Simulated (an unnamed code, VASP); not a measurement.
**Lu in VASP and in the unnamed code**

INCAR

```
ALGO     = Normal         # electronic algorithm
EDIFF    = 1E-7           # SCF threshold, eV
EDIFFG   = -0.01          # ionic threshold
ENCUT    = 600            # plane-wave cutoff, eV
GGA      = RP             # functional
GGA_COMPAT= False        
IBRION   = 2              # ionic algorithm
ISIF     = 3              # what is computed and relaxed
ISMEAR   = -1             # smearing method
LASPH    = True           # aspherical terms in the spheres
LCHARG   = False          # write CHGCAR
LREAL    = False          # projectors in reciprocal space
LWAVE    = False          # write WAVECAR
NELM     = 120            # most SCF steps
NELMIN   = 4            
NSW      = 80             # ionic steps
PREC     = Accurate       # precision mode
SIGMA    = 0.1            # smearing width, eV
```

File KPOINTS:

```
k-points
0
Gamma
  10 10 3
```

Contents of POSCAR:

```
Lu
1.0
    3.4681188152      0.0000000000      0.0000000000
   -1.7340594076      3.0034789973      0.0000000000
    0.0000000000      0.0000000000     11.3268760505
Lu
4
Direct
    0.0000000000      0.0000000000      0.0000000000
    0.0000000000      0.0000000000      0.5000000000
    0.3333333333      0.6666666667      0.2500000000
    0.6666666667      0.3333333333      0.7500000000
```

Input for the unnamed code:

```yaml
crystal:
  lattice:
    - [3.4681188152, 0.0, 0.0]
    - [-1.7340594076, 3.0034789973, 0.0]
    - [0.0, 0.0, 11.3268760505]
  atoms:
    - { symbol: Lu, position: [0.0, 0.0, 0.0] }
    - { symbol: Lu, position: [0.0, 0.0, 0.5] }
    - { symbol: Lu, position: [0.3333333333, 0.6666666667, 0.25] }
    - { symbol: Lu, position: [0.6666666667, 0.3333333333, 0.75] }
hamiltonian:
  xc: rpbe
  pseudopotentials:
    kind: paw
    paw:
      Lu: "pseudopotentials/Lu.paw"
basis:
  ecutwfc: 420
  fft_grid_basis: typed
kpoints:
  mp_grid: { grid: [10, 10, 3], shift: [0, 0, 0] }
magnetization:
  spin_polarized: false
scf:
  occupations: { method: fermi_dirac, width: 0.1 }
relax:
  max_steps: 60
  f_tol: 0.01
  cell: {}
output:
  write_density: true
  write_potential: true
  elf: true
  volumetric_format: npy
```

Alike in both runs: task relaxation of cell and atoms; functional RPBE; k mesh 10 × 10 × 3; occupations fermi-dirac, width 0.1 eV; no spin polarisation.

|  | VASP | unnamed code |
| --- | --- | --- |
| version | VASP 6.6.1 | unnamed code |
| potentials or method | VASP PAW PBE potentials, release 64 (Lu) | plane waves (420 eV) with PAW, scalar-relativistic |
| plane-wave cutoff (eV) | 600 | 420 |
| valence electrons in the cell | 100 | 100 |

|  | VASP | unnamed code | unnamed code less VASP |
| --- | --- | --- | --- |
| relaxed volume (Å³/atom) | 30.68 | 30.56 | -0.122 |
| relaxed length of the cell vector where the two differ most in proportion (Å) | 3.537 | 3.532 | -0.0056 |

VASP's potentials were made for PBE, not for RPBE.

Spin-orbit coupling is off throughout.

How long it took:

|  | VASP | unnamed code |
| --- | --- | --- |
| wall time | not given | 37 s |
| run on | 1 core | 2 threads |
| processor | virtual AMD Turin | Arm Neoverse V2 |
| launch command | `mpirun -np 1 vasp_std > vasp.out` | `dft run input.yaml --threads 2 --pin off --max-ram 5120MiB --backend cpu --events-out ev --progress --plain --runs-dir out` |

Each run was timed once on a shared host, so it is rough. The unnamed code's time covers its whole relaxation, of 5 steps. The unnamed code was a development build. These times show the scale of the cost.
